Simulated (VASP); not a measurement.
A run of VASP 6.6.1:

INCAR

```
PREC = Accurate
ENCUT = 400
EDIFF = 1E-6
ISMEAR = -1
SIGMA = 0.01
LREAL = Auto
LASPH = T
NELM = 120
ALGO = Normal
ISIF = 2
LWAVE = F
LCHARG = F
GGA = PE
NBANDS = 262
NELECT = 458.0
GGA_COMPAT = F
```

The input KPOINTS:

```
Automatic mesh
0
Gamma
  1 1 1
```

The input POSCAR:

```
TiMo17S35
1.0
    9.3669868000      0.0000000800      0.0000000000
   -4.6834934700      8.1120484800      0.0000000000
    0.0000000000      0.0000000000     12.0827026900
Mo S Ti
17 35 1
Direct
    0.2233668428      0.1118744525      0.2494649647
    0.1066121803      0.2163984838      0.7551541434
    0.2237307176      0.4451783037      0.2504534853
    0.1066574012      0.5568551523      0.7552545349
    0.2233713597      0.7781235526      0.2494602472
    0.1099312446      0.8882451836      0.7459509872
    0.5567582036      0.1116943467      0.2494393909
    0.4415254764      0.2226735909      0.7515825915
    0.5565859446      0.4447106011      0.2496423257
    0.5565859354      0.7785037246      0.2496370288
    0.4415240199      0.8854293687      0.7515971578
    0.8900461505      0.1116964391      0.2493394133
    0.7832690115      0.2249616656      0.7512636231
    0.8900436525      0.4449774847      0.2493391650
    0.7774670682      0.5521215694      0.7465349625
    0.8899842824      0.7783059907      0.2496401738
    0.7774916052      0.8919857858      0.7465347142
    0.2216552065      0.1167274807      0.6216768874
    0.1118669320      0.2222134145      0.3786509622
    0.2183783634      0.1058310961      0.8798506653
    0.1128588456      0.2239700608      0.1206851677
    0.1118689158      0.5562880945      0.3786488104
    0.2268893348      0.4466863075      0.8682178374
    0.1128575000      0.5555160330      0.1206849194
    0.2216917409      0.7715073446      0.6217157032
    0.1122037929      0.8894124596      0.3784712011
    0.2183681811      0.7791734724      0.8799030542
    0.1122428955      0.8894360048      0.1210286339
    0.5556360656      0.1111133591      0.6246517185
    0.4453431764      0.2226956568      0.3786043667
    0.5558374699      0.1112170320      0.8784058726
    0.4455555201      0.2227793595      0.1207599026
    0.5505441727      0.4439986971      0.6206419369
    0.4463264854      0.5564771926      0.3787324010
    0.5607199732      0.4464882038      0.8809842693
    0.4449095040      0.5557666446      0.1210007428
    0.5506931532      0.7732658368      0.6206473992
    0.4453459554      0.8892750064      0.3785998975
    0.5607572558      0.7808706976      0.8810169606
    0.4455631927      0.8894118399      0.1207578335
    0.8947859634      0.1172110757      0.6211071473
    0.7793663017      0.2230035905      0.3783537605
    0.8880994700      0.1067487369      0.8811794243
    0.7789558536      0.2227905741      0.1206298820
    0.8948627721      0.4442382140      0.6211525842
    0.7789697794      0.5560147907      0.3784603592
    0.8880472787      0.4479720428      0.8812065705
    0.7787264164      0.5559700424      0.1209350290
    0.8862081654      0.7763882261      0.6197530629
    0.7789607349      0.8895805980      0.3784570487
    0.8876558454      0.7771251546      0.8742912303
    0.7787287449      0.8893892776      0.1209340358
    0.4600271565      0.5633707657      0.7540662246
```

Potentials or basis: VASP PAW PBE potentials, release 64 (Mo_sv, S, Ti_sv).

Run with:

```sh
$ cat potpaw_PBE.64/Mo_sv/POTCAR potpaw_PBE.64/S/POTCAR potpaw_PBE.64/Ti_sv/POTCAR > POTCAR
$ mpirun -np 1 vasp_gam > vasp.out
```

Hardware: 1 thread of Intel Xeon 8259CL, with other jobs on the host.

Task: How long does it take, and how much memory?

Result: Wall time 14 min on 1 thread of Intel Xeon 8259CL, with other jobs on the host, peak memory 0.69 GiB. Counts: scf iterations 22, k points 1.
